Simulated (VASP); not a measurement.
Set up this calculation in VASP 6.6.1, as the native input.

| Quantity | Value |
| --- | --- |
| Task | single point |
| Functional | PBE |
| Dispersion | D3(BJ) |
| Potentials or basis | VASP PAW PBE potentials, release 64 (C, N, O) |
| Cutoff | 520 eV |
| k mesh | 4 × 4 × 2, shifted |
| Occupations | fermi-dirac, width 0.05 eV |
| Spin | no spin polarisation |
| Dipole correction | no |
| Further INCAR settings | LREAL = Auto; ALGO = Normal; EDIFF = 1e-07; NBANDS = 78 |

The structure of CNO lies in POSCAR:

```
CNO
1.0
    0.0000000000     -4.0699426948     -3.7421829690
    0.0000000000      4.0699426948     -3.7421829690
   11.5004647361      0.0000000000      0.0000000000
C N O
8 8 8
Direct
    0.6677886420      0.4303206793      0.8722304907
    0.2123429132      0.9684945917      0.8906895708
    0.8010855314      0.5989077462      0.3860087485
    0.2667228160      0.0615577652      0.3830338252
    0.3183168336      0.5375953510      0.1013898157
    0.8132163433      0.0335223186      0.1183766075
    0.1974375188      0.4035264156      0.6056249169
    0.7040759170      0.9601257138      0.6193849695
    0.0655242449      0.8982453061      0.9678374097
    0.5246422953      0.3753497756      0.9526575014
    0.8425538687      0.6774923309      0.4844736389
    0.3139625723      0.1897947307      0.4705967215
    0.9620188157      0.0807661129      0.0370804146
    0.4629122951      0.5865791468      0.0171825230
    0.0996969268      0.2692305178      0.5297355489
    0.6711651469      0.8410687676      0.5291561810
    0.8109164049      0.4656791116      0.7986777240
    0.3450325013      0.0236461580      0.8162653610
    0.8238867563      0.5179674613      0.2898373306
    0.2690330078      0.9164263983      0.3022730020
    0.1981027056      0.5410952499      0.1864608996
    0.6697395433      1.0407516467      0.1896944211
    0.2753576151      0.5165408635      0.6841041802
    0.7266675662      0.0867688759      0.7024890894
```

This cell differs from its parent crystal: dynamics (nvt langevin) at 450 K, volume x 1.0, from the last frame before.

One way to write it, as run:

INCAR

```
  PREC = Accurate
  ENCUT = 520
  EDIFF = 1E-7
  ISMEAR = -1
  SIGMA = 0.05
  LREAL = Auto
  LASPH = T
  NELM = 100
  ALGO = Normal
  ISIF = 2
  LWAVE = F
  LCHARG = F
  GGA = PE
  IVDW = 12
  NBANDS = 78
```

KPOINTS

```
Automatic mesh
0
Gamma
  4 4 2
  0.5 0.5 0.5
```

Potentials or basis: VASP PAW PBE potentials, release 64 (C, N, O).

The run is started by

```bash
$ cat potpaw_PBE.64/C/POTCAR potpaw_PBE.64/N/POTCAR potpaw_PBE.64/O/POTCAR > POTCAR
$ mpirun -np 1 vasp_std > vasp.out
```

Results of the run:

The pressure is 0.6 GPa. The largest force is 5.314 eV/Å. The band gap on the k mesh is 2.41 eV (least direct gap 2.42 eV). The dispersion energy per atom is -0.079 eV.

Caveat: the atoms stand as in a frame of molecular dynamics; a shifted mesh leaves out Γ, where band edges can lie; forces of over 1 eV/Å act on the atoms, so gaps and moduli don't describe the material at rest.

Wall time 10 min on 1 thread of Intel(R) Xeon(R) Platinum 8375C CPU @ 2.90GHz (Ice Lake) (shared host), peak memory 0.54 GiB.
